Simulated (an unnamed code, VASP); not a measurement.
# Two plane-wave programs on MnSi

```
Mn Si
1.0
     4.51505    0.00000    0.00000
     0.00000    4.51505    0.00000
     0.00000    0.00000    4.51505
Mn Si
4 4
Direct
  0.13615 0.13615 0.13615
  0.36385 0.86385 0.63615
  0.63615 0.36385 0.86385
  0.86385 0.63615 0.36385
  0.84498 0.84498 0.84498
  0.65502 0.15502 0.34498
  0.34498 0.65502 0.15502
  0.15502 0.34498 0.65502
```

Alike in both runs: functional PBEsol; k mesh 8 × 8 × 8; occupations gaussian, width 0.1 eV; collinear spin.

The unnamed code relaxed the structure, and its values are those at the end. VASP's run is a single point on that final structure, the one shown.

```csv
,VASP,unnamed code
version,VASP 6.6.1,unnamed code
potentials or method,"VASP PAW PBE potentials, release 64 (Mn_pv, Si)","scalar-relativistic, plane waves, PAW"
plane-wave cutoff (eV),520,420
valence electrons in the cell,68,76
```

```tsv
	VASP	unnamed code	unnamed code less VASP
gap on the k mesh at the Fermi level (eV)	none	none	-
pressure (GPa)	-6.0	-6.1	-0.12
rms of the force components (eV/Å)	0.008	0.000	-0.0073
net moment per atom (μB)	0.48	0.48	+0.001
size of the moment on the site where the two differ most (μB)	1.01	0.96	-0.049
```

VASP's potentials were made for PBE, not for PBEsol. Site moments also hang on the region over which each program counts them. A gap of «none» marks a metal or a gap that the smearing closes. With one functional, cell and mesh, what is left measures potentials, basis and numerics. VASP's potentials hold 68 valence electrons a cell and the unnamed code's 76, so a difference there can come from the potentials and not from the codes. The unnamed code's warnings: stress scf threshold loose.

Time and hardware:

|  | unnamed code | VASP |
| --- | --- | --- |
| wall time | 53 s | not given |
| run on | 2 threads | 1 core |
| processor | Intel Xeon Platinum 8488C (Sapphire Rapids) | Intel Xeon (Emerald Rapids) |
| launch command | `dft run input.yaml --threads 2 --pin off --max-ram 5120MiB --backend cpu --events-out ev --progress --plain --runs-dir out` | `mpirun -np 1 vasp_std > vasp.out` |

Each time is that of a single run on a shared host, so it is rough. The unnamed code's time covers its whole relaxation, of 3 steps. The unnamed code was a development build. These times show the scale of the cost.
